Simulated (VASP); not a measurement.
Wanted: the native input for a VASP 6.6.1 run.

| Item | Value |
| --- | --- |
| Task | single point |
| Functional | PBE |
| Potentials or basis | VASP PAW PBE potentials, release 64 (Ti_sv, Cl) |
| Cutoff | 520 eV |
| k mesh | 12 × 12 × 4 |
| Occupations | gaussian, width 0.1 eV |
| Spin | no spin polarisation |
| Dipole correction | no |
| Further INCAR settings | ALGO = Normal; EDIFF = 1e-06; NBANDS = 40 |

The structure of Ti2Cl lies in POSCAR:

```
Ti2Cl
1.0
    3.1074538101      0.0000000000      0.0000000000
   -1.5537269050      2.6911339407      0.0000000000
    0.0000000000      0.0000000000     14.3631350656
Ti Cl
4 2
Direct
    0.0000000000      0.0000000000      0.7648922624
    0.0000000000      0.0000000000      0.2351077376
    0.3333333333      0.6666666667      0.0821011066
    0.6666666667      0.3333333333      0.9178988934
    0.3333333333      0.6666666667      0.6491304592
    0.6666666667      0.3333333333      0.3508695408
```

These files were run (other wordings do the same):

INCAR

```
PREC = Accurate
ENCUT = 520
EDIFF = 1E-6
ISMEAR = 0
SIGMA = 0.1
LREAL = F
LASPH = T
NELM = 80
ALGO = Normal
ISIF = 2
LWAVE = F
LCHARG = F
GGA = PE
NBANDS = 40
```

KPOINTS

```
Automatic mesh
0
Gamma
  12 12 4
```

Potentials or basis: VASP PAW PBE potentials, release 64 (Ti_sv, Cl).

Launch:

```sh
$ cat potpaw_PBE.64/Ti_sv/POTCAR potpaw_PBE.64/Cl/POTCAR > POTCAR
$ mpirun -np 1 vasp_std > vasp.out
```

Results of the run:

```json
{
  "Pressure": "-0.1 GPa",
  "Largest force": "0.024 eV/Å",
  "Band gap on the k mesh": "zero (bands 31 and 32 overlap by 0.63 eV)"
}
```

Caveat: this functional lacks dispersion, which binds layers or chains, so the pressure and a relaxed spacing across them are unreliable.

Wall time 9.4 min on 1 thread of Intel Xeon 8259CL, with other jobs on the host, peak memory 0.4 GiB.
